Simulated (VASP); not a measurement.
# Na (P6_3/mmc) in VASP: further runs, part 2 of 2

VASP 6.6.1. The steps go on from the part before.

## 3. Single point, PBEsol

This run uses another cell than the first one, of 42.35 Å³/atom.

The input, INCAR:

```
SYSTEM = Na
PREC     = Accurate       ! precision mode
ENCUT    = 500            ! plane-wave cutoff, eV
EDIFF    = 1E-6           ! SCF threshold, eV
ISMEAR   = -1             ! smearing method
SIGMA    = 0.15           ! smearing width, eV
LREAL    = .FALSE.        ! projectors in reciprocal space
LASPH    = .TRUE.         ! aspherical terms in the spheres
NELM     = 120            ! most SCF steps
ALGO     = Normal         ! electronic algorithm
ISIF     = 2              ! what is computed and relaxed
LWAVE    = .FALSE.        ! write WAVECAR
LCHARG   = .FALSE.        ! write CHGCAR
GGA      = PS             ! functional
NBANDS   = 14             ! bands
GGA_COMPAT= .FALSE.
```

The input, KPOINTS:

```
Automatic mesh
0
G
  9 9 5
  0 0 0
```

The input, POSCAR:

```
Na
1.0
    3.9120250563      0.0000000000      0.0000000000
   -1.9560125282      3.3879133947      0.0000000000
    0.0000000000      0.0000000000      6.3909217406
Na
2
Direct
    0.3333333333      0.6666666667      0.2500000000
    0.6666666667      0.3333333333      0.7500000000
```

Potentials or basis: VASP PAW PBE potentials, release 64 (Na_pv).

Run with:

```bash
> cat potpaw_PBE.64/Na_pv/POTCAR > POTCAR
> mpirun -np 1 vasp_std > vasp.out
```

OUTCAR:

```text
SYSTEM = Na
   PREC = Accurate
   ENCUT = 500
   EDIFF = 1E-6
   ISMEAR = -1
   LREAL = .FALSE.
   LASPH = .TRUE.
   NELM = 120
   ISIF = 2
   GGA = PS

 ion  position               nearest neighbor table
   1  0.333  0.667  0.250-
   2  0.667  0.333  0.750-

  LATTYP: Found a hexagonal cell.
 ALAT       =     3.9120250563
 C/A-ratio  =     1.6336607380

  Lattice vectors:

 A1 = (   3.9120250563,   0.0000000000,   0.0000000000)
 A2 = (  -1.9560125282,   3.3879133947,   0.0000000000)
 A3 = (   0.0000000000,   0.0000000000,   6.3909217406)

Analysis of symmetry for initial positions (statically):
=====================================================================
 Subroutine PRICEL returns:
 Original cell was already a primitive cell.

 Routine SETGRP: Setting up the symmetry group for a
 hexagonal supercell.

 Subroutine GETGRP returns: Found 24 space group operations
 (whereof 12 operations were pure point group operations)
 out of a pool of 24 trial point group operations.

The static configuration has the point symmetry D_3d.
 The point group associated with its full space group is D_6h.

Analysis of symmetry for dynamics (positions and initial velocities):
=====================================================================
 Subroutine PRICEL returns:
 Original cell was already a primitive cell.

 Routine SETGRP: Setting up the symmetry group for a
 hexagonal supercell.

 Subroutine GETGRP returns: Found 24 space group operations
 (whereof 12 operations were pure point group operations)
 out of a pool of 24 trial point group operations.

The dynamic configuration has the point symmetry D_3d.
 The point group associated with its full space group is D_6h.

 Subroutine INISYM returns: Found 24 space group operations
 (whereof 12 operations are pure point group operations),
 and found     1 'primitive' translations

[... 120 lines left out ...]
   LHFCALC =     F    Hartree Fock is set to
   AEXX    =    0.0000 exact exchange contribution
   IVDW    =     0    specifies the selected vdW correction
   LEPSILON=     F    determine dielectric tensor
   LRPA    =     F    only Hartree local field effects (RPA)
 non-spin polarized calculation
  energy-cutoff  :      500.00
  volume of cell :       84.70
 maximum number of plane-waves:      2177
 NGX is ok and might be reduce to    30

 number of electron      14.0000004 magnetization

 Free energy of the ion-electron system (eV)
  ---------------------------------------------------
  ext. energy  EPLUGINS =         0.00000000
  ---------------------------------------------------
  free energy    TOTEN  =        -2.80193925 eV

  energy without entropy =       -2.73038186  energy(sigma->0) =       -2.76616055

 E-fermi :  -0.0418     XC(G=0):  -6.1609

 val. band max:       -0.1967792425   @ k =   0.1111   0.1111   0.2000
 cond. band min:      -0.0385393151   @ k =   0.2222   0.0000   0.2000
 fundamental gap:      0.1582399274
 Fermi energy:        -0.0417945267

 k-point     1 :       0.0000    0.0000    0.0000
  band No.  band energies     occupation
      1     -24.9644      2.00000
      2     -24.9464      2.00000
      3     -24.9464      2.00000
      4     -24.9433      2.00000
      5     -24.9433      2.00000
      6     -24.9428      2.00000
      7      -3.0532      2.00000
      8       0.4895      0.05630
      9       0.7920      0.00768
     10       9.2124      0.00000
     11       9.2124      0.00000
     12       9.4254      0.00000
     13       9.4254      0.00000
     14       9.6958      0.00000
[... 377 lines left out ...]
      1     -24.9589      2.00000
      2     -24.9582      2.00000
      3     -24.9582      2.00000
      4     -24.9538      2.00000
      5     -24.9494      2.00000
      6     -24.9494      2.00000
      7       1.3378      0.00020
      8       1.4478      0.00010
      9       1.4478      0.00010
     10       3.4255      0.00000
     11       3.7394      0.00000
     12       3.7394      0.00000
     13       6.2275      0.00000
     14       6.7669      0.00000

 [... further k-points ...]

------------------------ aborting loop because EDIFF is reached ----------------------------------------

  FORCE on cell =-STRESS in cart. coord.  units (eV):
  Direction    XX          YY          ZZ          XY          YZ          ZX
  --------------------------------------------------------------------------------------
  -------------------------------------------------------------------------------------
  Total       -0.4698205     -0.4698205     -0.3968247      0.0000000      0.0000000      0.0000000
  in kB       -8.8867932     -8.8867949     -7.5060578      0.0000000      0.0000000      0.0000000
  external PRESSURE =      -8.4265486 kB  Pullay stress =       0.0000000 kB

 VOLUME and BASIS-vectors are now :
 -----------------------------------------------------------------------------
  energy-cutoff  :      500.00
  volume of cell :       84.70
      direct lattice vectors                 reciprocal lattice vectors
     3.912025056  0.000000000  0.000000000     0.255622085  0.147583466  0.000000000
    -1.956012528  3.387913395  0.000000000     0.000000000  0.295166931  0.000000000
     0.000000000  0.000000000  6.390921741     0.000000000  0.000000000  0.156471952

 POSITION                                       TOTAL-FORCE (eV/Angst)
 -----------------------------------------------------------------------------------
     -0.00000      2.25861      1.59773        -0.000000      0.000000      0.000000
      1.95601      1.12930      4.79319         0.000000     -0.000000     -0.000000
 -----------------------------------------------------------------------------------
    total drift:                               -0.000000      0.000000      0.000000

  FREE ENERGIE OF THE ION-ELECTRON SYSTEM (eV)
  ---------------------------------------------------
  free  energy   TOTEN  =        -2.8019392468 eV

  energy  without entropy=       -2.7303818601  energy(sigma->0) =       -2.76616055
```

OSZICAR:

```text
N       E                     dE             d eps       ncg     rms          rms(c)
DAV:   1     0.973729209348E+02    0.97373E+02   -0.72534E+03  1008   0.891E+02
DAV:   2     0.122777782691E+01   -0.96145E+02   -0.95082E+02  1050   0.267E+02
DAV:   3    -0.274617799226E+01   -0.39740E+01   -0.39704E+01  1284   0.624E+01
DAV:   4    -0.280377748113E+01   -0.57599E-01   -0.57597E-01  1182   0.805E+00
DAV:   5    -0.280510529420E+01   -0.13278E-02   -0.13278E-02  1230   0.126E+00    0.317E-01
DAV:   6    -0.280254649888E+01    0.25588E-02   -0.46640E-03  1248   0.103E+00    0.198E-01
DAV:   7    -0.280203239782E+01    0.51410E-03   -0.44520E-03  1200   0.876E-01    0.665E-02
DAV:   8    -0.280193825718E+01    0.94141E-04   -0.50778E-04  1302   0.399E-01    0.486E-03
DAV:   9    -0.280193924678E+01   -0.98960E-06   -0.56304E-06  1176   0.299E-02
   1 F= -.28019392E+01 E0= -.27661606E+01  d E =-.715574E-01
```

stdout:

```text
POSCAR found type information on POSCAR Na
 POSCAR found :  1 types and       2 ions
 scaLAPACK will be used
 -----------------------------------------------------------------------------
|                                                                             |
|                                                                             |
|     You enforced a specific xc type in the INCAR file but a different       |
|     I HOPE YOU KNOW WHAT YOU ARE DOING!                                     |
|                                                                             |
 -----------------------------------------------------------------------------

 LDA part: xc-table for (Slater+PW92), standard interpolation
 POSCAR, INCAR and KPOINTS ok, starting setup
 FFT: planning ... GRIDC
 FFT: planning ... GRID_SOFT
 FFT: planning ... GRID
 WAVECAR not read
 entering main loop
```

Run time: 14 s. Hardware: 1 thread of Intel Xeon (Emerald Rapids), shared host; peak memory 0.19 GiB.

Results:

- Free energy: -2.8019 eV
- Pressure: -0.8 GPa
- Band gap on the k mesh: zero (bands 7 and 8 overlap by 3.46 eV)

Levels at points of the mesh, in eV from the Fermi level:
| k point | band 5 | band 6 | band 7 | band 8 | band 9 | band 10 |
| --- | --- | --- | --- | --- | --- | --- |
| (0.00, 0.00, 0.00) | -24.90 | -24.90 | -3.01 | 0.53 | 0.83 | 9.25 |

Caveat: the PAW data sets were made with another functional, which shifts forces and pressure a little.

## 4. Single point, PBEsol

This run uses another cell than the first one, of 40.84 Å³/atom.

The input, INCAR:

```
SYSTEM = Na
PREC     = Accurate       ! precision mode
ENCUT    = 500            ! plane-wave cutoff, eV
EDIFF    = 1E-6           ! SCF threshold, eV
ISMEAR   = -1             ! smearing method
SIGMA    = 0.15           ! smearing width, eV
LREAL    = .False.        ! projectors in reciprocal space
LASPH    = .True.         ! aspherical terms in the spheres
NELM     = 120            ! most SCF steps
ALGO     = Normal         ! electronic algorithm
ISIF     = 2              ! what is computed and relaxed
LWAVE    = .False.        ! write WAVECAR
LCHARG   = .False.        ! write CHGCAR
GGA      = PS             ! functional
NBANDS   = 14             ! bands
GGA_COMPAT= .False.
```

The input, KPOINTS:

```
Automatic mesh
0
Gamma
  9 9 5
  0 0 0
```

The input, POSCAR:

```
Na
1.0
    3.8648876347      0.0000000000      0.0000000000
   -1.9324438173      3.3470911862      0.0000000000
    0.0000000000      0.0000000000      6.3139151855
Na
2
Direct
    0.3333333333      0.6666666667      0.2500000000
    0.6666666667      0.3333333333      0.7500000000
```

Run with:

```bash
> cat potpaw_PBE.64/Na_pv/POTCAR > POTCAR
> mpirun -np 1 vasp_std > vasp.out
```

It took 19 s on 1 thread of Intel Xeon 8481C, shared host; peak memory 0.18 GiB.

Results (log left out):

```yaml
Free_energy: -2.8168 eV
Pressure: -0.7 GPa
Band_gap_on_the_k_mesh: zero (bands 7 and 8 overlap by 3.52 eV)
```

Stress tensor (GPa, compression positive):
```
-0.74  0.00  0.00
 0.00 -0.74  0.00
 0.00  0.00 -0.58
```

Levels at points of the mesh, in eV from the Fermi level:
| k point | band 4 | band 5 | band 6 | band 7 | band 8 | band 9 | band 10 | band 11 |
| --- | --- | --- | --- | --- | --- | --- | --- | --- |
| (0.00, 0.00, 0.00) | -24.87 | -24.87 | -24.87 | -3.08 | 0.53 | 0.87 | 9.45 | 9.45 |

Caveat: the PAW data sets were made with another functional, which shifts forces and pressure a little.

## 5. Single point, PBEsol

This run uses another cell than the first one, of 36.30 Å³/atom.

The input, INCAR:

```
PREC     = Accurate       # precision mode
ENCUT    = 500            # plane-wave cutoff, eV
EDIFF    = 1E-6           # SCF threshold, eV
ISMEAR   = -1             # smearing method
SIGMA    = 0.15           # smearing width, eV
LREAL    = False          # projectors in reciprocal space
LASPH    = True           # aspherical terms in the spheres
NELM     = 120            # most SCF steps
ALGO     = Normal         # electronic algorithm
ISIF     = 2              # what is computed and relaxed
LWAVE    = False          # write WAVECAR
LCHARG   = False          # write CHGCAR
GGA      = PS             # functional
NBANDS   = 14             # bands
GGA_COMPAT= False
```

The input, KPOINTS:

```
Automatic mesh
0
Gamma
  9 9 5
```

The input, POSCAR:

```
Na
1.0
    3.7160883536      0.0000000000      0.0000000000
   -1.8580441768      3.2182272168      0.0000000000
    0.0000000000      0.0000000000      6.0708276422
Na
2
Direct
    0.3333333333      0.6666666667      0.2500000000
    0.6666666667      0.3333333333      0.7500000000
```

Potentials or basis: VASP PAW PBE potentials, release 64 (Na_pv).

Run with:

```bash
> cat potpaw_PBE.64/Na_pv/POTCAR > POTCAR
> mpirun -np 1 vasp_std > vasp.out
```

OUTCAR:

```text
PREC = Accurate
   ENCUT = 500
   EDIFF = 1E-6
   ISMEAR = -1
   LREAL = False
   LASPH = True
   NELM = 120
   ISIF = 2
   GGA = PS

 ion  position               nearest neighbor table
   1  0.333  0.667  0.250-
   2  0.667  0.333  0.750-

  LATTYP: Found a hexagonal cell.
 ALAT       =     3.7160883536
 C/A-ratio  =     1.6336607380

  Lattice vectors:

 A1 = (   3.7160883536,   0.0000000000,   0.0000000000)
 A2 = (  -1.8580441768,   3.2182272168,   0.0000000000)
 A3 = (   0.0000000000,   0.0000000000,   6.0708276422)

Analysis of symmetry for initial positions (statically):
=====================================================================
 Subroutine PRICEL returns:
 Original cell was already a primitive cell.

 Routine SETGRP: Setting up the symmetry group for a
 hexagonal supercell.

 Subroutine GETGRP returns: Found 24 space group operations
 (whereof 12 operations were pure point group operations)
 out of a pool of 24 trial point group operations.

The static configuration has the point symmetry D_3d.
 The point group associated with its full space group is D_6h.
[... 174 lines left out ...]
      4     -24.3999      2.00000
      5     -24.3999      2.00000
      6     -24.3993      2.00000
      7      -2.9584      2.00000
      8       0.9097      0.05414
      9       1.3523      0.00291
     10      10.4636      0.00000
     11      10.4637      0.00000
     12      10.8578      0.00000
     13      10.8578      0.00000
     14      10.9571      0.00000
[... 377 lines left out ...]
      1     -24.4273      2.00000
      2     -24.4262      2.00000
      3     -24.4262      2.00000
      4     -24.4182      2.00000
      5     -24.4107      2.00000
      6     -24.4107      2.00000
      7       1.8171      0.00013
      8       2.0312      0.00003
      9       2.0312      0.00003
     10       4.1028      0.00000
     11       4.5981      0.00000
     12       4.5981      0.00000
     13       7.1787      0.00000
     14       8.0420      0.00000

 [... further k-points ...]

------------------------ aborting loop because EDIFF is reached ----------------------------------------

  FORCE on cell =-STRESS in cart. coord.  units (eV):
  Direction    XX          YY          ZZ          XY          YZ          ZX
  --------------------------------------------------------------------------------------
  -------------------------------------------------------------------------------------
  Total       -0.0096257     -0.0096257      0.0917386      0.0000000     -0.0000000      0.0000000
  in kB       -0.2124185     -0.2124185      2.0244732      0.0000000     -0.0000000      0.0000000
  external PRESSURE =       0.5332121 kB  Pullay stress =       0.0000000 kB

 VOLUME and BASIS-vectors are now :
 -----------------------------------------------------------------------------
  energy-cutoff  :      500.00
  volume of cell :       72.60
      direct lattice vectors                 reciprocal lattice vectors
     3.716088354  0.000000000  0.000000000     0.269100168  0.155365040  0.000000000
    -1.858044177  3.218227217  0.000000000     0.000000000  0.310730080  0.000000000
     0.000000000  0.000000000  6.070827642     0.000000000  0.000000000  0.164722186

 POSITION                                       TOTAL-FORCE (eV/Angst)
 -----------------------------------------------------------------------------------
     -0.00000      2.14548      1.51771        -0.000000      0.000000      0.000000
      1.85804      1.07274      4.55312         0.000000     -0.000000     -0.000000
 -----------------------------------------------------------------------------------
    total drift:                               -0.000000      0.000000      0.000000

  FREE ENERGIE OF THE ION-ELECTRON SYSTEM (eV)
  ---------------------------------------------------
  free  energy   TOTEN  =        -2.8372670738 eV

  energy  without entropy=       -2.7729836543  energy(sigma->0) =       -2.80512536
```

OSZICAR:

```text
N       E                     dE             d eps       ncg     rms          rms(c)
DAV:   1     0.100013149407E+03    0.10001E+03   -0.75567E+03  1008   0.944E+02
DAV:   2     0.114057472300E+01   -0.98873E+02   -0.97868E+02  1056   0.276E+02
DAV:   3    -0.278600279283E+01   -0.39266E+01   -0.39235E+01  1284   0.632E+01
DAV:   4    -0.284059512582E+01   -0.54592E-01   -0.54590E-01  1140   0.805E+00
DAV:   5    -0.284182752057E+01   -0.12324E-02   -0.12324E-02  1326   0.122E+00    0.333E-01
DAV:   6    -0.283841463243E+01    0.34129E-02   -0.47521E-03  1236   0.107E+00    0.202E-01
DAV:   7    -0.283735969523E+01    0.10549E-02   -0.42777E-03  1230   0.881E-01    0.650E-02
DAV:   8    -0.283726647824E+01    0.93217E-04   -0.46771E-04  1272   0.383E-01    0.406E-03
DAV:   9    -0.283726707383E+01   -0.59559E-06   -0.55045E-06  1134   0.302E-02
   1 F= -.28372671E+01 E0= -.28051254E+01  d E =-.642834E-01
```

stdout:

```text
POSCAR found type information on POSCAR Na
 POSCAR found :  1 types and       2 ions
 scaLAPACK will be used
 -----------------------------------------------------------------------------
|                                                                             |
|                                                                             |
|     You enforced a specific xc type in the INCAR file but a different       |
|     I HOPE YOU KNOW WHAT YOU ARE DOING!                                     |
|                                                                             |
 -----------------------------------------------------------------------------

 LDA part: xc-table for (Slater+PW92), standard interpolation
 POSCAR, INCAR and KPOINTS ok, starting setup
 FFT: planning ... GRIDC
 FFT: planning ... GRID_SOFT
 FFT: planning ... GRID
 WAVECAR not read
 entering main loop
```

It took 13 s on 1 thread of Intel Xeon 8481C, shared host; peak memory 0.18 GiB.

What came out:

```
Free energy            : -2.8373 eV
Pressure               : 0.1 GPa
Band gap on the k mesh : zero (bands 7 and 8 overlap by 3.73 eV)
```

Stress tensor (GPa, compression positive):
```
-0.02  0.00  0.00
 0.00 -0.02  0.00
 0.00  0.00  0.20
```

Caveat: the PAW data sets were made with another functional, which shifts forces and pressure a little.

## 6. The runs side by side

```tsv
cell	gap on the mesh (eV)	pressure (GPa)
a = 3.610, b = 3.610, c = 5.897 Å, angles 90.0, 90.0, 120.0°, 2 atoms	none	0.8
a = 3.912, b = 3.912, c = 6.391 Å, angles 90.0, 90.0, 120.0°, 2 atoms	none	-0.8
a = 3.865, b = 3.865, c = 6.314 Å, angles 90.0, 90.0, 120.0°, 2 atoms	none	-0.7
a = 3.716, b = 3.716, c = 6.071 Å, angles 90.0, 90.0, 120.0°, 2 atoms	none	0.1
```

Alike in all rows: task single point; level PBEsol; potentials or basis VASP PAW PBE potentials, release 64 (Na_pv); no spin polarisation; k mesh 9 × 9 × 5; cutoff (eV) 500; smearing fermi-dirac 0.15 eV.

Caveats: the PAW data sets were made with another functional, which shifts forces and pressure a little.

Total energies depend on the potentials used, so only differences within one code and one set of settings carry meaning.

The gap in the log of VASP goes by the Fermi energy; the results here count the filled bands.